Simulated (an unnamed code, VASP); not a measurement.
## One calculation of Hf2Pd2Se2Br2O3, two programs

```
Hf Pd Se Br O
1.0
     5.87368    0.00000    0.00000
    -0.53272    5.96188    0.00000
    -1.51764   -0.90402    6.78080
Hf Pd Se Br O
2 2 2 2 3
Direct
  0.74540 0.39602 0.34989
  0.28763 0.45322 0.59401
  0.90854 0.13294 0.84849
  0.25249 0.90323 0.35874
  0.63469 0.40355 0.93716
  0.62597 0.78174 0.53023
  0.85273 0.99089 0.15355
  0.22526 0.82084 0.86223
  0.96040 0.28925 0.59026
  0.43233 0.24524 0.40864
  0.07457 0.58308 0.36682
```

Alike in both runs: task single point; functional PBE; k mesh 5 × 5 × 4; occupations fermi-dirac, width 0.05 eV; no spin polarisation.

|  | VASP | unnamed code |
| --- | --- | --- |
| version | VASP 6.6.1 | unnamed code |
| potentials or method | VASP PAW PBE potentials, release 64 (Hf_pv, Pd, Se, Br, O) | unnamed-code PAW |
| plane-wave cutoff (eV) | 520 | 420 |
| valence electrons in the cell | 84 | 152 |

```csv
,VASP,unnamed code,unnamed code less VASP
gap on the k mesh at the Fermi level (eV),0.18,0.20,+0.016
least direct gap on the mesh (eV),0.40,0.41,+0.012
pressure (GPa),-5.6,-5.1,+0.55
"traceless stress, the component that is largest in VASP (GPa)",-0.86,-0.71,+0.153
rms of the force components (eV/Å),0.326,0.273,-0.0532
```

Atom by atom the forces differ by 0.060 eV/Å (rms over components). The functional is the same, so the differences come from potentials, cutoffs and numerics. VASP's potentials hold 84 valence electrons a cell and the unnamed code's 152, so a difference there can come from the potentials and not from the codes.

Neither program's run includes spin-orbit coupling. Noted on the unnamed code's run: odd divisions of the mesh miss points on the zone boundary, where band edges often lie, so the gap on the mesh can be too wide.

Time and hardware:

- unnamed code: 28 s of wall time on 8 threads of an Arm Neoverse V1, started by `dft run input.yaml --threads 8 --pin off --max-ram 20480MiB --backend cpu --events-out ev --progress --plain --runs-dir out`.

Each time is that of a single run on a host shared with other jobs, which can slow it. A run may also have computed things that aren't shown. The unnamed code was a development build. These times show the scale of the cost.
